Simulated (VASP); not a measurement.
# Mg3AsPb (Pm-3m) in VASP: notebook

Mg3AsPb is run at these levels: PBE; tasks: single point.

All numbers are computed with VASP 6.6.1; they aren't measurements. Logs are shortened: lines on timing, memory, paths and dates and some standing lists are left out, and cuts for length are marked.

## 1. The cell of the first run

The structure is cubic, space group Pm-3m (No. 221). The conventional cell has a = 5.043 Å, b = 5.043 Å, c = 5.043 Å, α = 90.00°, β = 90.00°, γ = 90.00°. Mg (site symmetry 4/mmm) has 2 As at 2.52 Å within 3.3 Å. As (site symmetry m-3m) has 6 Mg at 2.52 Å within 3.3 Å. Within 4.7 Å of Pb (site symmetry m-3m) lie 12 Mg at 3.57 Å and 8 As at 4.37 Å.

The cell was generated, and may not be a known phase.

## 2. Single point, PBE

The input, INCAR:

```
SYSTEM = Mg3AsPb
PREC = Accurate ; ENCUT = 520
EDIFF = 1E-7 ; ISMEAR = 0
SIGMA = 0.1 ; LREAL = .False.
LASPH = .True. ; NELM = 80
ALGO = Normal ; ISIF = 2
LWAVE = .False. ; LCHARG = .False.
GGA = PE ; NBANDS = 20
```

The input, KPOINTS:

```
Automatic mesh
0
Gamma
  4 4 4
  0 0 0
```

The input, POSCAR:

```
Mg3AsPb
1.0
    5.0426904300      0.0000000000      0.0000000000
    0.0000000000      5.0426904300      0.0000000000
    0.0000000000      0.0000000000      5.0426904300
Mg As Pb
3 1 1
Direct
    0.5000000000      0.0000000000      0.0000000000
    0.0000000000      0.5000000000      0.0000000000
    0.0000000000      0.0000000000      0.5000000000
    0.0000000000      0.0000000000      0.0000000000
    0.5000000000      0.5000000000      0.5000000000
```

Potentials or basis: VASP PAW PBE potentials, release 64 (Mg, As, Pb_d).

Launch:

```bash
$ cat potpaw_PBE.64/Mg/POTCAR potpaw_PBE.64/As/POTCAR potpaw_PBE.64/Pb_d/POTCAR > POTCAR
$ mpirun -np 1 vasp_std > vasp.out
```

OUTCAR:

```text
SYSTEM = Mg3AsPb
   PREC = Accurate
   ENCUT = 520
   EDIFF = 1E-7
   ISMEAR = 0
   LREAL = .False.
   LASPH = .True.
   NELM = 80
   ISIF = 2
   GGA = PE

 ion  position               nearest neighbor table
   1  0.500  0.000  0.000-   4 2.52   4 2.52   2 3.57   5 3.57   3 3.57   5 3.57   2 3.57   5 3.57
                             5 3.57   2 3.57   3 3.57   3 3.57   3 3.57   2 3.57
   2  0.000  0.500  0.000-   4 2.52   4 2.52   1 3.57   5 3.57   3 3.57   5 3.57   1 3.57   3 3.57
                             3 3.57   3 3.57   1 3.57   5 3.57   5 3.57   1 3.57
   3  0.000  0.000  0.500-   4 2.52   4 2.52   1 3.57   5 3.57   1 3.57   2 3.57   2 3.57   2 3.57
                             5 3.57   2 3.57   1 3.57   5 3.57   1 3.57   5 3.57
   4  0.000  0.000  0.000-   1 2.52   2 2.52   3 2.52   3 2.52   2 2.52   1 2.52
   5  0.500  0.500  0.500-   1 3.57   2 3.57   3 3.57   1 3.57   2 3.57   1 3.57   3 3.57   1 3.57
                             2 3.57   3 3.57   2 3.57   3 3.57

  LATTYP: Found a simple cubic cell.
 ALAT       =     5.0426904300

  Lattice vectors:

 A1 = (   5.0426904300,   0.0000000000,   0.0000000000)
 A2 = (   0.0000000000,   5.0426904300,   0.0000000000)
 A3 = (   0.0000000000,   0.0000000000,   5.0426904300)

Analysis of symmetry for initial positions (statically):
=====================================================================
 Subroutine PRICEL returns:
 Original cell was already a primitive cell.

 Routine SETGRP: Setting up the symmetry group for a
 simple cubic supercell.

 Subroutine GETGRP returns: Found 48 space group operations
 (whereof 48 operations were pure point group operations)
 out of a pool of 48 trial point group operations.

The static configuration has the point symmetry O_h .

Analysis of symmetry for dynamics (positions and initial velocities):
=====================================================================
 Subroutine PRICEL returns:
 Original cell was already a primitive cell.

 Routine SETGRP: Setting up the symmetry group for a
 simple cubic supercell.

 Subroutine GETGRP returns: Found 48 space group operations
 (whereof 48 operations were pure point group operations)
 out of a pool of 48 trial point group operations.

The dynamic configuration has the point symmetry O_h .

 Subroutine INISYM returns: Found 48 space group operations
 (whereof 48 operations are pure point group operations),
 and found     1 'primitive' translations

----------------------------------------------------------------------------------------

                                     Primitive cell

  volume of cell :     128.2292

  direct lattice vectors                    reciprocal lattice vectors
     5.042690430  0.000000000  0.000000000     0.198306839  0.000000000  0.000000000
     0.000000000  5.042690430  0.000000000     0.000000000  0.198306839  0.000000000
     0.000000000  0.000000000  5.042690430     0.000000000  0.000000000  0.198306839

  length of vectors
     5.042690430  5.042690430  5.042690430     0.198306839  0.198306839  0.198306839

  position of ions in fractional coordinates (direct lattice)
     0.500000000  0.000000000  0.000000000
     0.000000000  0.500000000  0.000000000
     0.000000000  0.000000000  0.500000000
     0.000000000  0.000000000  0.000000000
     0.500000000  0.500000000  0.500000000

  ion indices of the primitive-cell ions
   primitive index   ion index
                 1           1
                 2           2
                 3           3
                 4           4
                 5           5

----------------------------------------------------------------------------------------

 KPOINTS: Automatic mesh

Automatic generation of k-mesh.
 Grid dimensions read from file:
 generate k-points for:    4    4    4

 Generating k-lattice:

  Cartesian coordinates                     Fractional coordinates (reciprocal lattice)
     0.049576710  0.000000000  0.000000000     0.250000000  0.000000000  0.000000000
     0.000000000  0.049576710  0.000000000     0.000000000  0.250000000  0.000000000
     0.000000000  0.000000000  0.049576710     0.000000000  0.000000000  0.250000000

  Length of vectors
     0.049576710  0.049576710  0.049576710

  Shift w.r.t. Gamma in fractional coordinates (k-lattice)
     0.000000000  0.000000000  0.000000000

 Subroutine IBZKPT returns following result:
 ===========================================

 Found     10 irreducible k-points:

 Following reciprocal coordinates:
            Coordinates               Weight
  0.000000  0.000000  0.000000      1.000000
  0.250000  0.000000  0.000000      6.000000
  0.500000  0.000000  0.000000      3.000000
  0.250000  0.250000  0.000000     12.000000
  0.500000  0.250000  0.000000     12.000000
  0.500000  0.500000  0.000000      3.000000
  0.250000  0.250000  0.250000      8.000000
  0.500000  0.250000  0.250000     12.000000
  0.500000  0.500000  0.250000      6.000000
  0.500000  0.500000  0.500000      1.000000
   k-points           NKPTS =     10   k-points in BZ     NKDIM =     10   number of bands    NBANDS=     20
   number of dos      NEDOS =    301   number of ions     NIONS =      5
   total plane-waves  NPLWV =  64000
   dimension x,y,z NGX =    40 NGY =   40 NGZ =   40
   dimension x,y,z NGXF=    80 NGYF=   80 NGZF=   80
   ions per type =               3   1   1
   NGX,Y,Z   is equivalent  to a cutoff of  13.19, 13.19, 13.19 a.u.
   NGXF,Y,Z  is equivalent  to a cutoff of  26.37, 26.37, 26.37 a.u.
 SYSTEM =  Mg3AsPb
   PREC   = accura    normal or accurate (medium, high low for compatibility)
   ISTART =      0    job   : 0-new  1-cont  2-samecut
   ICHARG =      2    charge: 1-file 2-atom 10-const
   ISPIN  =      1    spin polarized calculation?
   LNONCOLLINEAR =      F non collinear calculations
   LSORBIT =      F    spin-orbit coupling
   LASPH  =      T    aspherical Exc in radial PAW
   ENCUT  =  520.0 eV  38.22 Ry    6.18 a.u.   9.38  9.38  9.38*2*pi/ulx,y,z
   NELM   =     80;   NELMIN=  2; NELMDL= -5     # of ELM steps
   EDIFF  = 0.1E-06   stopping-criterion for ELM
   LREAL  =      F    real-space projection
   EDIFFG = 0.1E-05   stopping-criterion for IOM
   NSW    =      0    number of steps for IOM
   IBRION =     -1    ionic relax: 0-MD 1-quasi-New 2-CG
   NFREE  =      0    steps in history (QN), initial steepest desc. (CG)
   ISIF   =      2    stress and relaxation
   ISYM   =      2    0-nonsym 1-usesym 2-fastsym
   POTIM  = 0.5000    time-step for ionic-motion
   TEBEG  =    0.0;   TEEND  =   0.0 temperature during run
   PSTRESS=    0.0 pullay stress
   NELECT =      25.0000    total number of electrons
   NUPDOWN=      -1.0000    fix difference up-down
   EMIN   =  10.00;   EMAX   =-10.00  energy-range for DOS
   EFERMI =   0.00;   METHOD = LEGACY
   ISMEAR =     0;   SIGMA  =   0.10  broadening in eV -4-tet -1-fermi 0-gaus
   EFERMI_NEDOS =   21; number of points for ismear=-14 and -15
   IALGO  =     38    algorithm
   IMIX   =      4    mixing-type and parameters
     AMIX     =   0.40;   BMIX     =  1.00
     AMIX_MAG =   1.60;   BMIX_MAG =  1.00
  volume/ion in A,a.u.               =      25.65       173.07
  Fermi-wavevector in a.u.,A,eV,Ry     =   0.949276  1.793872 12.260550  0.901125
  Thomas-Fermi vector in A             =   2.077544
   LORBIT       =      0    0 simple, 1 ext, 2 COOP (PROOUT), +10 PAW based schemes
   GGA     = PE    functional components
   LHFCALC =     F    Hartree Fock is set to
   AEXX    =    0.0000 exact exchange contribution
   IVDW    =     0    specifies the selected vdW correction
   LEPSILON=     F    determine dielectric tensor
   LRPA    =     F    only Hartree local field effects (RPA)
 non-spin polarized calculation
 Gauss-broadening in eV      SIGMA  =   0.10
  energy-cutoff  :      520.00
  volume of cell :      128.23
 maximum number of plane-waves:      3468
 NGX is ok and might be reduce to    40

 number of electron      25.0000005 magnetization

 Free energy of the ion-electron system (eV)
  ---------------------------------------------------
  ext. energy  EPLUGINS =         0.00000000
  ---------------------------------------------------
  free energy    TOTEN  =       -13.00897522 eV

  energy without entropy =      -12.99129002  energy(sigma->0) =      -13.00013262

 E-fermi :   3.8767     XC(G=0):  -8.8441

 val. band max:        3.8492417773   @ k =   0.5000   0.2500   0.0000
 cond. band min:       3.9555310848   @ k =   0.5000   0.5000   0.0000
 fundamental gap:      0.1062893076
 Fermi energy:         3.8766709364

 k-point     1 :       0.0000    0.0000    0.0000
  band No.  band energies     occupation
      1     -12.5503      2.00000
      2     -12.5503      2.00000
      3     -12.5503      2.00000
      4     -12.5450      2.00000
      5     -12.5450      2.00000
      6      -7.9930      2.00000
[... 12 lines left out ...]
     19       8.2256      0.00000
     20       8.6718      0.00000

 k-point     2 :       0.2500    0.0000    0.0000
  band No.  band energies     occupation
      1     -12.5516      2.00000
      2     -12.5516      2.00000
      3     -12.5502      2.00000
      4     -12.5448      2.00000
      5     -12.5410      2.00000
      6      -7.8923      2.00000
[... 12 lines left out ...]
     19       7.6429      0.00000
     20       8.4455      0.00000

 k-point     3 :       0.5000    0.0000    0.0000
  band No.  band energies     occupation
      1     -12.5528      2.00000
      2     -12.5528      2.00000
      3     -12.5501      2.00000
      4     -12.5446      2.00000
      5     -12.5370      2.00000
      6      -7.7810      2.00000
[... 12 lines left out ...]
     19       8.6621      0.00000
     20       8.6993      0.00000

 k-point     4 :       0.2500    0.2500    0.0000
  band No.  band energies     occupation
      1     -12.5532      2.00000
      2     -12.5514      2.00000
      3     -12.5514      2.00000
      4     -12.5428      2.00000
      5     -12.5389      2.00000
      6      -7.8037      2.00000
[... 107 lines left out ...]
 k-point     9 :       0.5000    0.5000    0.2500
  band No.  band energies     occupation
      1     -12.5563      2.00000
      2     -12.5541      2.00000
      3     -12.5541      2.00000
      4     -12.5365      2.00000
      5     -12.5325      2.00000
      6      -7.5691      2.00000
[... 12 lines left out ...]
     19       9.7068      0.00000
     20       9.7085      0.00000

 k-point    10 :       0.5000    0.5000    0.5000
  band No.  band energies     occupation
      1     -12.5558      2.00000
      2     -12.5558      2.00000
      3     -12.5558      2.00000
      4     -12.5325      2.00000
      5     -12.5325      2.00000
      6      -7.5052      2.00000
[... 12 lines left out ...]
     19      10.0524      0.00000
     20      10.1368      0.00000

------------------------ aborting loop because EDIFF is reached ----------------------------------------

  FORCE on cell =-STRESS in cart. coord.  units (eV):
  Direction    XX          YY          ZZ          XY          YZ          ZX
  --------------------------------------------------------------------------------------
  -------------------------------------------------------------------------------------
  Total        0.5145899      0.5145899      0.5145899      0.0000000      0.0000000     -0.0000000
  in kB        6.4296144      6.4296144      6.4296144      0.0000000      0.0000000     -0.0000000
  external PRESSURE =       6.4296144 kB  Pullay stress =       0.0000000 kB

 VOLUME and BASIS-vectors are now :
 -----------------------------------------------------------------------------
  energy-cutoff  :      520.00
  volume of cell :      128.23
      direct lattice vectors                 reciprocal lattice vectors
     5.042690430  0.000000000  0.000000000     0.198306839  0.000000000  0.000000000
     0.000000000  5.042690430  0.000000000     0.000000000  0.198306839  0.000000000
     0.000000000  0.000000000  5.042690430     0.000000000  0.000000000  0.198306839

 POSITION                                       TOTAL-FORCE (eV/Angst)
 -----------------------------------------------------------------------------------
      2.52135      0.00000      0.00000         0.000000      0.000000      0.000000
      0.00000      2.52135      0.00000         0.000000      0.000000      0.000000
      0.00000      0.00000      2.52135         0.000000      0.000000      0.000000
      0.00000      0.00000      0.00000         0.000000      0.000000      0.000000
      2.52135      2.52135      2.52135         0.000000      0.000000      0.000000
 -----------------------------------------------------------------------------------
    total drift:                               -0.000000      0.000000     -0.000000

  FREE ENERGIE OF THE ION-ELECTRON SYSTEM (eV)
  ---------------------------------------------------
  free  energy   TOTEN  =       -13.0089752193 eV

  energy  without entropy=      -12.9912900175  energy(sigma->0) =      -13.00013262
```

It took 24 s on 1 thread of Intel Xeon Platinum 8488C (Sapphire Rapids), shared host; peak memory 0.24 GiB.

What came out:

```yaml
Free_energy: -13.0090 eV
Pressure: 0.6 GPa
Band_gap_on_the_k_mesh: zero (an odd number of electrons rules out a gap without spin polarisation)
```

Caveat: spin-orbit coupling is left out, which moves the levels of the heavy elements.

## 3. Single point, PBE

This run uses another cell than the first one, of 25.97 Å³/atom.

The input, INCAR:

```
SYSTEM = Mg3AsPb
  PREC = Accurate
  ENCUT = 520
  EDIFF = 1E-7
  ISMEAR = 0
  SIGMA = 0.1
  LREAL = .FALSE.
  LASPH = .TRUE.
  NELM = 100
  ALGO = Fast
  ISIF = 2
  LWAVE = .FALSE.
  LCHARG = .TRUE.
  GGA = PE
  LELF = .TRUE.
  LVHAR = .TRUE.
  NBANDS = 20
```

The input, KPOINTS:

```
Automatic mesh
0
G
  4 4 4
  0 0 0
```

Edit POSCAR of step 2 so:

```diff
@@ -2,5 +2,5 @@
 1.0
-    5.0426904300      0.0000000000      0.0000000000
-    0.0000000000      5.0426904300      0.0000000000
-    0.0000000000      0.0000000000      5.0426904300
+    5.0637416909      0.0000000000      0.0000000000
+    0.0000000000      5.0637416909      0.0000000000
+    0.0000000000      0.0000000000      5.0637416909
 Mg As Pb
```

Potentials or basis: VASP PAW PBE potentials, release 64 (Mg, As, Pb_d).

Launch:

```bash
$ cat potpaw_PBE.64/Mg/POTCAR potpaw_PBE.64/As/POTCAR potpaw_PBE.64/Pb_d/POTCAR > POTCAR
$ mpirun -np 1 vasp_std > vasp.out
```

It took 39 s on 1 thread of Intel Xeon Platinum 8488C (Sapphire Rapids), shared host; peak memory 0.24 GiB.

The run converged. Its results:

| Property | Result |
| --- | --- |
| Free energy | -13.0133 eV |
| Pressure | 0.2 GPa |
| Band gap on the k mesh | zero (an odd number of electrons rules out a gap without spin polarisation) |

Levels at points of the mesh, in eV from the Fermi level:
```tsv
k point	band 9	band 10	band 11	band 12	band 13	band 14	band 15	band 16	band 17	band 18
(0.00, 0.00, 0.00)	-3.72	-3.72	-0.13	-0.13	0.13	0.67	0.67	0.67	4.35	4.35
(0.50, 0.00, 0.00)	-3.37	-3.37	-2.78	-0.36	-0.36	0.78	1.88	3.19	4.32	4.32
(0.50, 0.50, 0.00)	-5.14	-3.20	-0.31	-0.31	0.05	0.57	0.79	1.99	1.99	4.88
(0.50, 0.50, 0.50)	-4.53	-4.53	-2.37	-2.37	-2.37	3.78	3.78	3.78	5.65	6.13
```

Caveat: spin-orbit coupling is left out, which moves the levels of the heavy elements.

The gap in the log of VASP goes by the Fermi energy; the results here count the filled bands.